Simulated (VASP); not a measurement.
# SiC: single point with PBE+D3(BJ)

System: SiC, a slab with vacuum.

```xyz
2
Lattice="3.0160 0.0000 0.0000 -1.5080 2.6119 0.0000 0.0000 0.0000 28.0000" Properties=species:S:1:pos:R:3 pbc="T T T"
C     0.0000    1.7413   14.3570
Si    1.5080    0.8706   13.6430
```

* Program: VASP 6.6.1
* Task: single point
* Functional: PBE
* Dispersion: D3(BJ)
* Potentials or basis: VASP PAW PBE potentials, release 64 (C, Si)
* Cutoff: 520 eV
* k mesh: 9 × 9 × 1
* Occupations: gaussian, width 0.02 eV
* Spin: no spin polarisation

| Item | Value |
| --- | --- |
| Largest force | 4.402 eV/Å |
| Band gap on the k mesh | 0.64 eV (least direct gap 0.77 eV) |
| Dispersion energy per atom | -0.126 eV |

Forces in eV/Å, atoms in the order of the input:
```
C    0.000  0.000 -4.402
Si   0.000  0.000  4.402
```

Levels at points of the mesh, in eV from the valence-band top:
```
           k point  band 1  band 2  band 3  band 4  band 5  band 6  band 7  band 8  band 9
(0.00, 0.00, 0.00)  -13.73   -4.91    0.00    0.00    0.77    3.57    4.07    4.95    5.67
```

Wall time 41 s on 1 thread of Intel(R) Xeon(R) Platinum 8559C (Emerald Rapids), with other jobs on the host, peak memory 0.34 GiB.
